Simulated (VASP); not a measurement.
Runs of VASP 6.6.1 on RbCl. The structure is that of space group Fm-3m (No. 225), or close to it. The cells are those of the table. 

```tsv
cell	gap on the mesh (eV)	pressure (GPa)
a = 4.769 Å, angles 60.0°, 2 atoms	4.64	-1.2
a = 4.524 Å, angles 60.0°, 2 atoms	5.10	(a)
a = 4.718 Å, angles 60.0°, 2 atoms	4.73	-0.8
a = 4.593 Å, angles 60.0°, 2 atoms	4.96	(b)
```

Alike in all rows: task single point; level PBEsol; potentials or basis VASP PAW PBE potentials, release 64 (Rb_sv, Cl); no spin polarisation; k mesh 6 × 6 × 6; cutoff (eV) 500; smearing gaussian 0.02 eV.

Problem. Fill in the values left out.

Solution. (a) 1.4; (b) 0.4.

Caveats: the PAW data sets were made with another functional, which shifts forces and pressure a little.

A k mesh can miss the band edges, and the runs leave out spin-orbit coupling on Rb.

Run times: 4 timed runs behind this (PBEsol single point; inputs of 2 atoms) needed 22 to 36 s of wall time each, on one MPI rank of Intel Xeon 8259CL. Launch command: `mpirun -np 1 vasp_std > vasp.out`. The hosts were shared with other jobs, which can slow a run.
